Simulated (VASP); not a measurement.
Set up this calculation in VASP 6.6.1, as the native input.

* Task: single point
* Functional: PBE
* Potentials or basis: VASP PAW PBE potentials, release 64 (B, Al, P)
* Cutoff: 500 eV
* k mesh: 4 × 4 × 4
* Occupations: gaussian, width 0.01 eV
* Spin: no spin polarisation
* Dipole correction: no
* Further INCAR settings: ALGO = Normal; EDIFF = 1e-06; NBANDS = 16

The structure of AlBP2 lies in POSCAR:

```
AlBP2
1.0
    1.7646833274      1.0188403940      5.9504098069
   -1.7646833274      1.0188403940      5.9504098069
    0.0000000000     -2.0376807883      5.9504098069
B Al P
1 1 2
Direct
    0.9979405364     -0.0020594636     -0.0020594636
    0.4987257359      0.4987257359      0.4987257359
    0.3659441996      0.3659441996      0.3659441996
    0.8873895281      0.8873895281      0.8873895281
```

The input as run:

INCAR

```
PREC = Accurate
ENCUT = 500
EDIFF = 1E-6
ISMEAR = 0
SIGMA = 0.01
LREAL = F
LASPH = T
NELM = 120
ALGO = Normal
ISIF = 2
LWAVE = F
LCHARG = F
GGA = PE
NBANDS = 16
GGA_COMPAT = F
```

KPOINTS

```
regular mesh
0
Gamma
  4 4 4
```

Potentials or basis: VASP PAW PBE potentials, release 64 (B, Al, P).

Run with:

```console
$ cat potpaw_PBE.64/B/POTCAR potpaw_PBE.64/Al/POTCAR potpaw_PBE.64/P/POTCAR > POTCAR
$ mpirun -np 1 vasp_std > vasp.out
```

Results of the run:

The pressure is 1.4 GPa and the largest force is 0.165 eV/Å. The band gap on the k mesh is 0.74 eV (least direct gap 1.50 eV).

Caveat: the k points lie up to 0.52 Å⁻¹ apart; semilocal functionals underestimate gaps, and a narrow one can read as zero.

It took 28 s on 1 thread of Intel(R) Xeon(R) Processor (Emerald Rapids), on a shared host, peak memory 0.31 GiB.
